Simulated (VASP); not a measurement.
# As (Pm-3m) in VASP: single point with r2SCAN

Aim: the single point of As with r2SCAN.

All numbers are computed with VASP 6.6.1; they aren't measurements. Logs are shortened: lines on timing, memory, paths and dates and some standing lists are left out, and cuts for length are marked.

**1. The cell of the first run**

It takes space group Pm-3m (No. 221, cubic). The conventional cell has a = 2.704 Å, b = 2.704 Å, c = 2.704 Å, α = 90.00°, β = 90.00°, γ = 90.00°. As (site symmetry m-3m) has 6 As at 2.70 Å within 3.6 Å.

This isn't the form of As at room conditions, which is rhombohedral.

**2. Single point, r2SCAN**

File POSCAR:

```
As
1.0
    2.7036800000      0.0000000000      0.0000000000
    0.0000000000      2.7036800000      0.0000000000
    0.0000000000      0.0000000000      2.7036800000
As
1
Direct
    0.5000000000      0.5000000000      0.5000000000
```

File INCAR.step1:

```
ALGO = Normal
EDIFF = 1E-5
ENCUT = 550
GGA = PE
GGA_COMPAT = False
ISMEAR = -1
LASPH = True
LCHARG = False
LREAL = False
LWAVE = True
NBANDS = 8
NELM = 120
PREC = Accurate
SIGMA = 0.05
```

File INCAR.step2:

```
ALGO = Normal
EDIFF = 1E-6
ENCUT = 550
GGA_COMPAT = False
ISIF = 2
ISMEAR = -1
ISTART = 1
LASPH = True
LCHARG = True
LELF = True
LMIXTAU = True
LREAL = False
LVHAR = True
LWAVE = False
METAGGA = R2SCAN
NBANDS = 8
NELM = 120
PREC = Accurate
SIGMA = 0.05
```

File KPOINTS:

```
k-points
0
Gamma
  9 9 9
```

Potentials or basis: VASP PAW PBE potentials, release 64 (As).

On the command line:

```
> cat potpaw_PBE.64/As/POTCAR > POTCAR
> cp INCAR.step1 INCAR
> mpirun -np 1 vasp_std > vasp.out
> cp INCAR.step2 INCAR
> mpirun -np 1 vasp_std > vasp.out
```

OUTCAR:

```text
EDIFF = 1E-6
   ENCUT = 550
   ISIF = 2
   ISMEAR = -1
   ISTART = 1
   LASPH = True
   LREAL = False
   METAGGA = R2SCAN
   NELM = 120
   PREC = Accurate

 ion  position               nearest neighbor table
   1  0.500  0.500  0.500-

  LATTYP: Found a simple cubic cell.
 ALAT       =     2.7036800000

  Lattice vectors:

 A1 = (   2.7036800000,   0.0000000000,   0.0000000000)
 A2 = (   0.0000000000,   2.7036800000,   0.0000000000)
 A3 = (   0.0000000000,   0.0000000000,   2.7036800000)

Analysis of symmetry for initial positions (statically):
=====================================================================
 Subroutine PRICEL returns:
 Original cell was already a primitive cell.

 Routine SETGRP: Setting up the symmetry group for a
 simple cubic supercell.

 Subroutine GETGRP returns: Found 48 space group operations
 (whereof 48 operations were pure point group operations)
 out of a pool of 48 trial point group operations.

The static configuration has the point symmetry O_h .

Analysis of symmetry for dynamics (positions and initial velocities):
=====================================================================
 Subroutine PRICEL returns:
 Original cell was already a primitive cell.

 Routine SETGRP: Setting up the symmetry group for a
 simple cubic supercell.

 Subroutine GETGRP returns: Found 48 space group operations
 (whereof 48 operations were pure point group operations)
 out of a pool of 48 trial point group operations.

The dynamic configuration has the point symmetry O_h .

 Subroutine INISYM returns: Found 48 space group operations
 (whereof 48 operations are pure point group operations),
 and found     1 'primitive' translations

----------------------------------------------------------------------------------------

                                     Primitive cell

  volume of cell :      19.7636

  direct lattice vectors                    reciprocal lattice vectors
     2.703680000  0.000000000  0.000000000     0.369866256  0.000000000  0.000000000
     0.000000000  2.703680000  0.000000000     0.000000000  0.369866256  0.000000000
     0.000000000  0.000000000  2.703680000     0.000000000  0.000000000  0.369866256

  length of vectors
     2.703680000  2.703680000  2.703680000     0.369866256  0.369866256  0.369866256

  position of ions in fractional coordinates (direct lattice)
     0.500000000  0.500000000  0.500000000

  ion indices of the primitive-cell ions
   primitive index   ion index
                 1           1

----------------------------------------------------------------------------------------

 KPOINTS: k-points

Automatic generation of k-mesh.
 Grid dimensions read from file:
 generate k-points for:    9    9    9

 Generating k-lattice:

  Cartesian coordinates                     Fractional coordinates (reciprocal lattice)
     0.041096251  0.000000000  0.000000000     0.111111111  0.000000000  0.000000000
     0.000000000  0.041096251  0.000000000     0.000000000  0.111111111  0.000000000
     0.000000000  0.000000000  0.041096251     0.000000000  0.000000000  0.111111111

  Length of vectors
     0.041096251  0.041096251  0.041096251

  Shift w.r.t. Gamma in fractional coordinates (k-lattice)
     0.000000000  0.000000000  0.000000000

 Subroutine IBZKPT returns following result:
 ===========================================

 Found     35 irreducible k-points:

 Following reciprocal coordinates:
            Coordinates               Weight
  0.000000  0.000000  0.000000      1.000000
  0.111111  0.000000  0.000000      6.000000
  0.222222  0.000000  0.000000      6.000000
  0.333333  0.000000  0.000000      6.000000
  0.444444  0.000000  0.000000      6.000000
  0.111111  0.111111  0.000000     12.000000
[... 16 lines left out ...]
  0.333333  0.333333  0.111111     24.000000
  0.444444  0.333333  0.111111     48.000000
 [... further k-points ...]
   k-points           NKPTS =     35   k-points in BZ     NKDIM =     35   number of bands    NBANDS=      8
   number of dos      NEDOS =    301   number of ions     NIONS =      1
   total plane-waves  NPLWV =  13824
   dimension x,y,z NGX =    24 NGY =   24 NGZ =   24
   dimension x,y,z NGXF=    48 NGYF=   48 NGZF=   48
   ions per type =               1
   NGX,Y,Z   is equivalent  to a cutoff of  14.76, 14.76, 14.76 a.u.
   NGXF,Y,Z  is equivalent  to a cutoff of  29.51, 29.51, 29.51 a.u.
 SYSTEM =  unknown system
   PREC   = accura    normal or accurate (medium, high low for compatibility)
   ISTART =      1    job   : 0-new  1-cont  2-samecut
   ICHARG =      0    charge: 1-file 2-atom 10-const
   ISPIN  =      1    spin polarized calculation?
   LNONCOLLINEAR =      F non collinear calculations
   LSORBIT =      F    spin-orbit coupling
   LASPH  =      T    aspherical Exc in radial PAW
   ENCUT  =  550.0 eV  40.42 Ry    6.36 a.u.   5.17  5.17  5.17*2*pi/ulx,y,z
   NELM   =    120;   NELMIN=  2; NELMDL=  0     # of ELM steps
   EDIFF  = 0.1E-05   stopping-criterion for ELM
   LREAL  =      F    real-space projection
[... 7 lines left out ...]
   TEBEG  =    0.0;   TEEND  =   0.0 temperature during run
   PSTRESS=    0.0 pullay stress
   NELECT =       5.0000    total number of electrons
   NUPDOWN=      -1.0000    fix difference up-down
   EMIN   =  10.00;   EMAX   =-10.00  energy-range for DOS
   EFERMI =   0.00;   METHOD = LEGACY
   ISMEAR =    -1;   SIGMA  =   0.05  broadening in eV -4-tet -1-fermi 0-gaus
   EFERMI_NEDOS =   21; number of points for ismear=-14 and -15
   IALGO  =     38    algorithm
   IMIX   =      4    mixing-type and parameters
     AMIX     =   0.40;   BMIX     =  1.00
     AMIX_MAG =   1.60;   BMIX_MAG =  1.00
  volume/ion in A,a.u.               =      19.76       133.37
  Fermi-wavevector in a.u.,A,eV,Ry     =   1.035403  1.956629 14.586262  1.072060
  Thomas-Fermi vector in A             =   2.169745
   LORBIT       =      0    0 simple, 1 ext, 2 COOP (PROOUT), +10 PAW based schemes
   METAGGA = R2SCAN    functional components
   LHFCALC =     F    Hartree Fock is set to
   AEXX    =    0.0000 exact exchange contribution
   IVDW    =     0    specifies the selected vdW correction
   LEPSILON=     F    determine dielectric tensor
   LRPA    =     F    only Hartree local field effects (RPA)
 non-spin polarized calculation
  energy-cutoff  :      550.00
  volume of cell :       19.76
 maximum number of plane-waves:       588
 NGX is ok and might be reduce to    24

 number of electron       5.0000001 magnetization

 Free energy of the ion-electron system (eV)
  ---------------------------------------------------
  ext. energy  EPLUGINS =         0.00000000
  ---------------------------------------------------
  free energy    TOTEN  =       -14.55045554 eV

  energy without entropy =      -14.54586194  energy(sigma->0) =      -14.54815874

 E-fermi :   6.0444     XC(G=0): -10.9307

 val. band max:        5.9554628327   @ k =   0.3333   0.2222   0.0000
 cond. band min:       6.1529936058   @ k =   0.3333   0.2222   0.1111
 fundamental gap:      0.1975307730
 Fermi energy:         6.0444232228

 k-point     1 :       0.0000    0.0000    0.0000
  band No.  band energies     occupation
      1      -9.9079      2.00000
      2      10.1306      0.00000
      3      10.1306      0.00000
      4      10.1306      0.00000
      5      14.6879      0.00000
      6      14.6879      0.00000
      7      17.4050      0.00000
      8      31.7791      0.00000

 k-point     2 :       0.1111    0.0000    0.0000
  band No.  band energies     occupation
      1      -9.6697      2.00000
      2       7.6510      0.00000
      3      10.3405      0.00000
      4      10.3405      0.00000
      5      14.8968      0.00000
      6      16.2847      0.00000
      7      18.9107      0.00000
      8      29.0748      0.00000

 k-point     3 :       0.2222    0.0000    0.0000
  band No.  band energies     occupation
      1      -8.9720      2.00000
      2       4.1043      2.00000
      3      10.9317      0.00000
      4      10.9317      0.00000
      5      15.5007      0.00000
      6      17.3765      0.00000
      7      22.9792      0.00000
      8      25.7707      0.00000

 k-point     4 :       0.3333    0.0000    0.0000
  band No.  band energies     occupation
      1      -7.8993      2.00000
      2       0.9964      2.00000
      3      11.7556      0.00000
      4      11.7556      0.00000
      5      16.3965      0.00000
      6      18.6146      0.00000
      7      23.0827      0.00000
      8      23.0827      0.00000

 k-point     5 :       0.4444    0.0000    0.0000
  band No.  band energies     occupation
      1      -6.8143      2.00000
      2      -1.1296      2.00000
      3      12.4421      0.00000
      4      12.4421      0.00000
      5      17.2300      0.00000
      6      20.2322      0.00000
      7      21.4562      0.00000
      8      21.4562      0.00000

 k-point     6 :       0.1111    0.1111    0.0000
  band No.  band energies     occupation
      1      -9.4314      2.00000
      2       7.6402      0.00000
      3       8.1197      0.00000
      4      10.5502      0.00000
      5      15.7616      0.00000
      6      18.0676      0.00000
      7      19.4651      0.00000
      8      26.4132      0.00000

 k-point     7 :       0.2222    0.1111    0.0000
  band No.  band energies     occupation
      1      -8.7336      2.00000
      2       4.3165      2.00000
      3       8.5297      0.00000
      4      11.1405      0.00000
      5      16.4889      0.00000
      6      19.2227      0.00000
      7      22.1411      0.00000
      8      24.2992      0.00000

 k-point     8 :       0.3333    0.1111    0.0000
  band No.  band energies     occupation
      1      -7.6602      2.00000
      2       1.2174      2.00000
      3       9.4200      0.00000
      4      11.9627      0.00000
      5      17.4530      0.00000
      6      18.9385      0.00000
      7      21.4410      0.00000
      8      23.2878      0.00000

 k-point     9 :       0.4444    0.1111    0.0000
  band No.  band energies     occupation
      1      -6.5734      2.00000
      2      -0.9077      2.00000
      3      10.2097      0.00000
      4      12.6473      0.00000
      5      17.4809      0.00000
      6      18.5884      0.00000
      7      21.6667      0.00000
      8      22.1420      0.00000

 k-point    10 :       0.2222    0.2222    0.0000
  band No.  band energies     occupation
      1      -8.0348      2.00000
      2       4.6181      2.00000
      3       5.3506      2.00000
      4      11.7278      0.00000
      5      17.0949      0.00000
      6      18.8993      0.00000
      7      23.7196      0.00000
      8      24.7609      0.00000
[... 78 lines left out ...]
 k-point    18 :       0.3333    0.1111    0.1111
  band No.  band energies     occupation
      1      -7.4211      2.00000
      2       1.4379      2.00000
      3       9.3025      0.00000
      4      10.0192      0.00000
      5      18.6703      0.00000
      6      19.6053      0.00000
      7      20.2911      0.00000
      8      22.4824      0.00000

 k-point    19 :       0.4444    0.1111    0.1111
  band No.  band energies     occupation
      1      -6.3324      2.00000
      2      -0.6862      2.00000
      3      10.0276      0.00000
      4      10.8941      0.00000
      5      17.2552      0.00000
      6      18.4480      0.00000
      7      20.5065      0.00000
      8      23.5415      0.00000

 k-point    20 :       0.2222    0.2222    0.1111
  band No.  band energies     occupation
      1      -7.7962      2.00000
      2       4.8312      2.00000
      3       5.5480      1.99990
      4       9.4402      0.00000
      5      18.5394      0.00000
      6      20.1855      0.00000
      7      22.7789      0.00000
      8      23.4906      0.00000

 k-point    21 :       0.3333    0.2222    0.1111
  band No.  band energies     occupation
      1      -6.7191      2.00000
      2       2.0637      2.00000
      3       6.1530      0.20470
      4      10.3374      0.00000
      5      15.9616      0.00000
      6      20.0204      0.00000
      7      21.6054      0.00000
      8      24.0522      0.00000

 k-point    22 :       0.4444    0.2222    0.1111
  band No.  band energies     occupation
      1      -5.6228      2.00000
      2      -0.0531      2.00000
      3       6.9691      0.00000
      4      11.1619      0.00000
      5      14.1572      0.00000
      6      18.6124      0.00000
      7      22.2048      0.00000
      8      24.9061      0.00000

 k-point    23 :       0.3333    0.3333    0.1111
  band No.  band energies     occupation
      1      -5.6324      2.00000
      2       2.6893      2.00000
      3       3.3818      2.00000
      4      11.1917      0.00000
      5      13.1350      0.00000
      6      20.6281      0.00000
      7      21.6351      0.00000
      8      23.0861      0.00000

 k-point    24 :       0.4444    0.3333    0.1111
  band No.  band energies     occupation
      1      -4.5132      2.00000
      2       0.8601      2.00000
      3       3.9011      2.00000
      4      11.2336      0.00000
      5      12.0434      0.00000
      6      19.5792      0.00000
      7      22.0227      0.00000
      8      24.0064      0.00000

 [... further k-points ...]

------------------------ aborting loop because EDIFF is reached ----------------------------------------

  FORCE on cell =-STRESS in cart. coord.  units (eV):
  Direction    XX          YY          ZZ          XY          YZ          ZX
  --------------------------------------------------------------------------------------
  -------------------------------------------------------------------------------------
  Total       -0.0477620     -0.0477620     -0.0477620      0.0000000      0.0000000      0.0000000
  in kB       -3.8719293     -3.8719293     -3.8719293      0.0000000      0.0000000      0.0000000
  external PRESSURE =      -3.8719293 kB  Pullay stress =       0.0000000 kB

 VOLUME and BASIS-vectors are now :
 -----------------------------------------------------------------------------
  energy-cutoff  :      550.00
  volume of cell :       19.76
      direct lattice vectors                 reciprocal lattice vectors
     2.703680000  0.000000000  0.000000000     0.369866256  0.000000000  0.000000000
     0.000000000  2.703680000  0.000000000     0.000000000  0.369866256  0.000000000
     0.000000000  0.000000000  2.703680000     0.000000000  0.000000000  0.369866256

 POSITION                                       TOTAL-FORCE (eV/Angst)
 -----------------------------------------------------------------------------------
      1.35184      1.35184      1.35184         0.000000      0.000000      0.000000
 -----------------------------------------------------------------------------------
    total drift:                                0.000000     -0.000000     -0.000000

  FREE ENERGIE OF THE ION-ELECTRON SYSTEM (eV)
  ---------------------------------------------------
  free  energy   TOTEN  =       -14.5504555447 eV

  energy  without entropy=      -14.5458619379  energy(sigma->0) =      -14.54815874
```

It took 21 s on 1 thread of Intel Xeon 8481C, shared host; peak memory 0.14 GiB.

What came out:

```
Free energy            : -14.5505 eV
Pressure               : -0.4 GPa
Band gap on the k mesh : zero (an odd number of electrons rules out a gap without spin polarisation)
```

Levels at points of the mesh, in eV from the Fermi level:
| k point | band 1 | band 2 | band 3 | band 4 | band 5 |
| --- | --- | --- | --- | --- | --- |
| (0.00, 0.00, 0.00) | -15.95 | 4.09 | 4.09 | 4.09 | 8.64 |

Caveat: the PAW data sets were made with another functional, which shifts forces and pressure a little; an odd number of electrons without spin polarisation forces a metal; a magnetic or distorted state may lie lower.

The gap in the log of VASP goes by the Fermi energy; the results here count the filled bands.